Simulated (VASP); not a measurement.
Set up this calculation in VASP 6.6.1, as the native input.

- Task: single point
- Functional: PBE
- Potentials or basis: VASP PAW PBE potentials, release 64 (C)
- Cutoff: 520 eV
- k mesh: 18 × 18 × 2
- Occupations: gaussian, width 0.01 eV
- Spin: no spin polarisation
- Dipole correction: no
- Further INCAR settings: ALGO = Normal; EDIFF = 1e-06; NBANDS = 36

The structure of C lies in POSCAR:

```
C
1.0
    2.4171859331      0.0000000000      0.0000000000
   -1.2085929666      2.0933444237      0.0000000000
    0.0000000000      0.0000000000     26.0357281684
C
12
Direct
    0.0000000000      0.0000000000      0.9174579243
    0.3333333333      0.6666666667      0.9174564763
    0.0000000000      0.0000000000      0.7492101904
    0.3333333333      0.6666666667      0.7492087424
    0.6666666667      0.3333333333      0.2507912576
    0.0000000000      0.0000000000      0.2507898096
    0.6666666667      0.3333333333      0.0825435237
    0.0000000000      0.0000000000      0.0825420757
    0.3333333333      0.6666666667      0.5841245909
    0.6666666667      0.3333333333      0.5841231429
    0.3333333333      0.6666666667      0.4158768571
    0.6666666667      0.3333333333      0.4158754091
```

This cell differs from its parent crystal: biaxial strain in the a-b plane: -2.0 %, then relaxed in part.

One way to write it, as run:

INCAR

```
SYSTEM = C
ALGO = Normal
EDIFF = 1E-6
ENCUT = 520
GGA = PE
ISIF = 2
ISMEAR = 0
LASPH = .True.
LCHARG = .False.
LREAL = .False.
LWAVE = .False.
NBANDS = 36
NELM = 60
PREC = Accurate
SIGMA = 0.01
```

KPOINTS

```
k-points
0
Gamma
  18 18 2
  0 0 0
```

Potentials or basis: VASP PAW PBE potentials, release 64 (C).

Command:

```bash
$ cat potpaw_PBE.64/C/POTCAR > POTCAR
$ mpirun -np 1 vasp_std > vasp.out
```

It gave:

The pressure is 14.4 GPa.

Caveat: the cell differs from its parent crystal (biaxial strain in the a-b plane: -2.0 %, then relaxed in part); the stress differs along the axes, from -0 to 22 GPa; this functional lacks dispersion, which binds layers or chains, so the pressure and a relaxed spacing across them are unreliable.

Wall time 4.8 min on 1 thread of Intel(R) Xeon(R) Platinum 8488C (Sapphire Rapids), with other jobs on the host, peak memory 0.37 GiB.
